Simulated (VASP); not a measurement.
# PtSe2 in VASP: settings compared, part 2 of 2

VASP 6.6.1. Earlier steps stand in the parts before.

### Step 6. Single point, r2SCAN (strain -2.5%)

The input, POSCAR:

```
PtSe2
1.0
    3.6102165854      0.0000000000      0.0000000000
   -1.8051082927      3.1265392762      0.0000000000
    0.0000000000      0.0000000000     30.0620632936
Pt Se
1 2
Direct
    0.0000000000      0.0000000000      0.2993806484
    0.3333333333      0.6666666667      0.3449279728
    0.6666666667      0.3333333333      0.2538333239
```

The input, INCAR.step1:

```
SYSTEM = PtSe2
PREC = Accurate
ENCUT = 520
ISMEAR = 0
SIGMA = 0.01
LREAL = .FALSE.
LASPH = .TRUE.
NELM = 100
LDIPOL = .TRUE.
IDIPOL = 3
DIPOL = 0.5 0.5 0.299
NBANDS = 18
GGA = PE
ALGO = Normal
EDIFF = 1E-4
LWAVE = .TRUE.
LCHARG = .FALSE.
```

The input, INCAR.step2:

```
SYSTEM = PtSe2
PREC = Accurate
ENCUT = 520
EDIFF = 1E-7
ISMEAR = 0
SIGMA = 0.01
LREAL = .FALSE.
LASPH = .TRUE.
NELM = 100
ALGO = Normal
ISIF = 2
LWAVE = .FALSE.
LCHARG = .FALSE.
LDIPOL = .TRUE.
IDIPOL = 3
DIPOL = 0.5 0.5 0.299
METAGGA = R2SCAN
LMIXTAU = .TRUE.
NBANDS = 18
ISTART = 1
```

The input, KPOINTS:

```
regular mesh
0
G
  12 12 1
  0 0 0
```

Potentials or basis: VASP PAW PBE potentials, release 64 (Pt, Se).

The run is started by

```
$ cat potpaw_PBE.64/Pt/POTCAR potpaw_PBE.64/Se/POTCAR > POTCAR
$ cp INCAR.step1 INCAR
$ mpirun -np 1 vasp_std > vasp.out
$ cp INCAR.step2 INCAR
$ mpirun -np 1 vasp_std > vasp.out
```

OUTCAR:

```text
SYSTEM = PtSe2
   PREC = Accurate
   ENCUT = 520
   EDIFF = 1E-7
   ISMEAR = 0
   LREAL = .FALSE.
   LASPH = .TRUE.
   NELM = 100
   ISIF = 2
   METAGGA = R2SCAN
   ISTART = 1

 ion  position               nearest neighbor table
   1  0.000  0.000  0.299-   2 2.49   2 2.49   2 2.49   3 2.49   3 2.49   3 2.49
   2  0.333  0.667  0.345-   1 2.49   1 2.49   1 2.49
   3  0.667  0.333  0.254-   1 2.49   1 2.49   1 2.49

  LATTYP: Found a hexagonal cell.
 ALAT       =     3.6102165854
 C/A-ratio  =     8.3269417727

  Lattice vectors:

 A1 = (   3.6102165854,   0.0000000000,   0.0000000000)
 A2 = (  -1.8051082927,   3.1265392762,   0.0000000000)
 A3 = (   0.0000000000,   0.0000000000,  30.0620632936)

Analysis of symmetry for initial positions (statically):
=====================================================================
 Subroutine PRICEL returns:
 Original cell was already a primitive cell.

 Routine SETGRP: Setting up the symmetry group for a
 hexagonal supercell.

 Subroutine GETGRP returns: Found 12 space group operations
 (whereof  6 operations were pure point group operations)
 out of a pool of 24 trial point group operations.

The static configuration has the point symmetry C_3v.
 The point group associated with its full space group is D_3d.

Analysis of symmetry for dynamics (positions and initial velocities):
=====================================================================
 Subroutine PRICEL returns:
 Original cell was already a primitive cell.

 Routine SETGRP: Setting up the symmetry group for a
 hexagonal supercell.

 Subroutine GETGRP returns: Found 12 space group operations
 (whereof  6 operations were pure point group operations)
 out of a pool of 24 trial point group operations.

The dynamic configuration has the point symmetry C_3v.
 The point group associated with its full space group is D_3d.

 Subroutine INISYM returns: Found 12 space group operations
[... 118 lines left out ...]
   METAGGA = R2SCAN    functional components
   LHFCALC =     F    Hartree Fock is set to
   AEXX    =    0.0000 exact exchange contribution
   IVDW    =     0    specifies the selected vdW correction
   LEPSILON=     F    determine dielectric tensor
   LRPA    =     F    only Hartree local field effects (RPA)
 non-spin polarized calculation
 Gauss-broadening in eV      SIGMA  =   0.01
  energy-cutoff  :      520.00
  volume of cell :      339.33
 maximum number of plane-waves:      9191
 NGX is ok and might be reduce to    28
   NGX = 13   NGY = 13   NGZ =111

 dipolmoment           0.000000      0.000000     -0.000000 electrons x Angstroem

 number of electron      22.0000000 magnetization

 dipolmoment           0.000000      0.000000      0.000000 electrons x Angstroem

 Free energy of the ion-electron system (eV)
  ---------------------------------------------------
  ext. energy  EPLUGINS =         0.00000000
  ---------------------------------------------------
  free energy    TOTEN  =       -81.39209834 eV

  energy without entropy =      -81.39209834  energy(sigma->0) =      -81.39209834

 E-fermi :  -3.6475     XC(G=0):  -2.3159

 val. band max:       -3.7432494870   @ k =   0.0833   0.0000   0.0000
 cond. band min:      -2.3158504392   @ k =   0.2500   0.2500   0.0000
 fundamental gap:      1.4273990478
 Fermi energy:        -3.6474575251

 k-point     1 :       0.0000    0.0000    0.0000
  band No.  band energies     occupation
      1     -18.6677      2.00000
      2     -16.8674      2.00000
      3      -9.5613      2.00000
      4      -9.2132      2.00000
      5      -9.2132      2.00000
      6      -7.0319      2.00000
[... 376 lines left out ...]
      5      -9.1786      2.00000
      6      -7.6310      2.00000
[... 10 lines left out ...]
     17       5.7148      0.00000
     18       6.2174      0.00000

------------------------ aborting loop because EDIFF is reached ----------------------------------------

 vacuum level on the upper side and lower side of the slab       (xc-potential included)         0.004         0.004

  FORCE on cell =-STRESS in cart. coord.  units (eV):
  Direction    XX          YY          ZZ          XY          YZ          ZX
  --------------------------------------------------------------------------------------
  -------------------------------------------------------------------------------------
  Total        2.0058486      2.0058486      0.0248414      0.0000000      0.0000000     -0.0000000
  in kB        9.4709339      9.4709339      0.1172927      0.0000000      0.0000000     -0.0000000
  external PRESSURE =       6.3530535 kB  Pullay stress =       0.0000000 kB

 VOLUME and BASIS-vectors are now :
 -----------------------------------------------------------------------------
  energy-cutoff  :      520.00
  volume of cell :      339.33
      direct lattice vectors                 reciprocal lattice vectors
     3.610216585  0.000000000  0.000000000     0.276991692  0.159921228  0.000000000
    -1.805108293  3.126539276  0.000000000     0.000000000  0.319842456  0.000000000
     0.000000000  0.000000000 30.062063294     0.000000000  0.000000000  0.033264516

 POSITION                                       TOTAL-FORCE (eV/Angst)
 -----------------------------------------------------------------------------------
      0.00000      0.00000      9.00000        -0.000000      0.000000     -0.000000
     -0.00000      2.08436     10.36925         0.000000      0.000000      0.014022
      1.80511      1.04218      7.63075        -0.000000     -0.000000     -0.014022
 -----------------------------------------------------------------------------------
    total drift:                                0.000001     -0.000001      0.000139

  FREE ENERGIE OF THE ION-ELECTRON SYSTEM (eV)
  ---------------------------------------------------
  free  energy   TOTEN  =       -81.3920983426 eV

  energy  without entropy=      -81.3920983426  energy(sigma->0) =      -81.39209834

 vacuum level on the upper side and lower side of the slab         1.988         1.988
```

OSZICAR.step1:

```text
N       E                     dE             d eps       ncg     rms          rms(c)
DAV:   1     0.172372331618E+03    0.17237E+03   -0.69137E+03   684   0.864E+02
DAV:   2     0.444851030743E+01   -0.16792E+03   -0.15816E+03  1120   0.151E+02
DAV:   3    -0.147156483321E+02   -0.19164E+02   -0.19042E+02   852   0.646E+01
DAV:   4    -0.150349679242E+02   -0.31932E+00   -0.31877E+00   888   0.983E+00
DAV:   5    -0.150407809853E+02   -0.58131E-02   -0.58115E-02   938   0.123E+00    0.133E+01
DAV:   6    -0.143781358490E+02    0.66265E+00   -0.43218E+00   736   0.184E+01    0.720E+00
DAV:   7    -0.142644044291E+02    0.11373E+00   -0.13499E+00   780   0.109E+01    0.324E+00
DAV:   8    -0.141971898642E+02    0.67215E-01   -0.12729E-01   846   0.363E+00    0.675E-01
DAV:   9    -0.141953941845E+02    0.17957E-02   -0.30632E-02   940   0.129E+00    0.222E-01
DAV:  10    -0.141955046282E+02   -0.11044E-03   -0.11694E-03   816   0.220E-01    0.241E-01
DAV:  11    -0.141954072352E+02    0.97393E-04   -0.34802E-04   910   0.160E-01
   1 F= -.14195407E+02 E0= -.14195407E+02  d E =-.107816E-56
```

Run time: 11 min. Hardware: 1 thread of Intel Xeon Platinum 8259CL at 2.50GHz (Skylake/Cascade Lake), shared host; peak memory 0.54 GiB.

What came out:

| Item | Value |
| --- | --- |
| Free energy | -81.3921 eV |
| Largest force | 0.014 eV/Å |
| Band gap on the k mesh | 1.43 eV, indirect (least direct gap 1.81 eV) |

Forces on the atoms (eV/Å):
```
Pt   0.000  0.000  0.000
Se   0.000  0.000  0.014
Se   0.000  0.000 -0.014
```

Caveat: the cell differs from its parent crystal (strain -2.5%); the PAW data sets were made with another functional, which shifts forces and pressure a little; spin-orbit coupling is left out, which moves the levels of the heavy elements.

### Step 7. Summary

| level | cell | smearing | gap on the mesh (eV) | largest force (eV/Å) |
| --- | --- | --- | --- | --- |
| PBE | a = 3.610, b = 3.610, c = 30.062 Å, angles 90.0, 90.0, 120.0°, 3 atoms | fermi-dirac 0.02 eV | 1.23 | 0.23 |
| PBE | a = 3.666, b = 3.666, c = 30.062 Å, angles 90.0, 90.0, 120.0°, 3 atoms | fermi-dirac 0.02 eV | 1.34 | 0.20 |
| PBE | a = 3.703, b = 3.703, c = 30.062 Å, angles 90.0, 90.0, 120.0°, 3 atoms | fermi-dirac 0.02 eV | 1.38 | 0.17 |
| PBE | a = 3.721, b = 3.721, c = 30.062 Å, angles 90.0, 90.0, 120.0°, 3 atoms | fermi-dirac 0.02 eV | 1.40 | 0.17 |
| r2SCAN | a = 3.610, b = 3.610, c = 30.062 Å, angles 90.0, 90.0, 120.0°, 3 atoms | gaussian 0.01 eV | 1.43 | 0.01 |

Alike in all rows: task single point; potentials or basis VASP PAW PBE potentials, release 64 (Pt, Se); no spin polarisation; k mesh 12 × 12 × 1; cutoff (eV) 520.

Caveats: spin-orbit coupling is left out, which moves the levels of the heavy elements; the PAW data sets were made with another functional, which shifts forces and pressure a little (some runs).

Total energies depend on the potentials used, so only differences within one code and one set of settings carry meaning.
